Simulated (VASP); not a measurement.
Write the native input for VASP 6.6.1 that does the following.

- Task: single point
- Functional: PBE
- Potentials or basis: VASP PAW PBE potentials, release 64 (Si, Sn_d, F)
- Cutoff: 520 eV
- k mesh: 6 × 6 × 1
- Occupations: gaussian, width 0.01 eV
- Spin: no spin polarisation
- Dipole correction: yes
- Further INCAR settings: ALGO = Normal; EDIFF = 1e-06; NBANDS = 24; NELMDL = -8

The structure of SiSnF2 lies in POSCAR:

```
SiSnF2
1.0
    4.4159576966      0.0000000000      0.0000000000
   -2.2079788483      3.8243315473      0.0000000000
    0.0000000000      0.0000000000     32.0050666640
Si Sn F
1 1 2
Direct
    0.3333333333      0.6666666667      0.3229863252
    0.6666666667      0.3333333333      0.3021936272
    0.3333333333      0.6666666667      0.3735791637
    0.6666666667      0.3333333333      0.2421256606
```

These files were run (other wordings do the same):

INCAR

```
PREC = Accurate ; ENCUT = 520
EDIFF = 1E-6 ; ISMEAR = 0
SIGMA = 0.01 ; LREAL = F
LASPH = T ; NELM = 120
ALGO = Normal ; ISIF = 2
LWAVE = F ; LCHARG = T
LDIPOL = T ; IDIPOL = 3
DIPOL = 0.5 0.5 0.310 ; GGA = PE
LELF = T ; LVHAR = T
LVACPOTAV = T ; NBANDS = 24
GGA_COMPAT = F ; NELMDL = -8
```

KPOINTS

```
Automatic mesh
0
Gamma
  6 6 1
```

Potentials or basis: VASP PAW PBE potentials, release 64 (Si, Sn_d, F).

Launch:

```sh
$ cat potpaw_PBE.64/Si/POTCAR potpaw_PBE.64/Sn_d/POTCAR potpaw_PBE.64/F/POTCAR > POTCAR
$ mpirun -np 1 vasp_std > vasp.out
```

It gave:

| Property | Result |
| --- | --- |
| Largest force | 0.785 eV/Å |
| Band gap on the k mesh | 0.41 eV |
| Ionisation potential of the upper face | 5.73 eV |

Caveat: spin-orbit coupling is left out, which moves the levels of the heavy elements.

Wall time 4.2 min on 1 thread of AMD EPYC 7R13, on a shared host, peak memory 0.67 GiB.
